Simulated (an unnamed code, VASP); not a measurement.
# Two plane-wave programs on Cu

Contents of POSCAR:

```
Cu
1.0
    1.2192992016     -3.9775942607      0.0000000000
    1.2192992016      3.9775942607      0.0000000000
    0.0000000000      0.0000000000      2.4770877113
Cu
2
Direct
    0.1338381918      0.8661618082      0.2500000000
    0.8661618082      0.1338381918      0.7500000000
```

Contents of INCAR.step1:

```
SYSTEM = Cu
PREC = Accurate
ENCUT = 520
ISMEAR = 0
SIGMA = 0.15
LREAL = .FALSE.
LASPH = .TRUE.
NELM = 100
NBANDS = 18
GGA = PE
ALGO = Normal
EDIFF = 1E-4
LWAVE = .TRUE.
LCHARG = .FALSE.
KPAR = 4
```

File INCAR.step2:

```
SYSTEM = Cu
PREC = Accurate
ENCUT = 520
EDIFF = 1E-6
ISMEAR = 0
SIGMA = 0.15
LREAL = .FALSE.
LASPH = .TRUE.
NELM = 100
ALGO = Normal
ISIF = 2
LWAVE = .FALSE.
LCHARG = .FALSE.
METAGGA = R2SCAN
LMIXTAU = .TRUE.
NBANDS = 18
ISTART = 1
KPAR = 4
```

The input KPOINTS:

```
Automatic mesh
0
G
  26 26 24
  0 0 0
```

Input for the unnamed code:

```yaml
crystal:
  lattice:
    - [1.2192992016, -3.9775942607, 0.0]
    - [1.2192992016, 3.9775942607, 0.0]
    - [0.0, 0.0, 2.4770877113]
  atoms:
    - { symbol: Cu, position: [0.1338381918, 0.8661618082, 0.25] }
    - { symbol: Cu, position: [0.8661618082, 0.1338381918, 0.75] }
basis:
  ecutwfc: 500
kpoints:
  mp_grid: { grid: [26, 26, 24] }
hamiltonian:
  xc: r2scan
scf:
  occupations: { method: gaussian, width: 0.15 }
output:
  forces: true
  stress: true
  eigenvalues: true
  write_density: true
  write_potential: true
  elf: true
  volumetric_format: npy
```

Alike in both runs: task single point; functional r2SCAN; k mesh 26 × 26 × 24; occupations gaussian, width 0.15 eV; no spin polarisation.

|  | VASP | unnamed code |
| --- | --- | --- |
| version | VASP 6.6.1 | unnamed code |
| potentials or method | VASP PAW PBE potentials, release 64 (Cu) | scalar-relativistic, plane waves, PAW |
| plane-wave cutoff (eV) | 520 | 500 |
| valence electrons in the cell | 22 | 38 |

VASP gave:

- gap on the k mesh at the Fermi level (eV): none
- pressure (GPa): 0.7
- traceless stress, the component that is largest in VASP (GPa): 0.15
- rms of the force components (eV/Å): 0.005

Problem. Which values does the unnamed code return?

Solution. gap on the k mesh at the Fermi level (eV): none; pressure (GPa): 0.0; traceless stress, the component that is largest in VASP (GPa): 0.11; rms of the force components (eV/Å): 0.000.

VASP's potentials were made for PBE, not for r2SCAN. Atom by atom the forces differ by 0.006 eV/Å (rms over components). A gap of «none» marks a metal or a gap that the smearing closes. With one functional, cell and mesh, what is left measures potentials, basis and numerics. VASP's potentials hold 22 valence electrons a cell and the unnamed code's 38, so a difference there can come from the potentials and not from the codes.

Run times:

- unnamed code: 207 s of wall time on 1 thread of an AMD EPYC 7R43 (Zen 3), started by `dft run input.yaml --threads 1 --pin off --max-ram 2560MiB --backend cpu --events-out ev --progress --plain --runs-dir out`.

Each run was timed once on a host shared with other jobs, which can slow it. A time includes anything else that the run computed. The unnamed code was a development build.
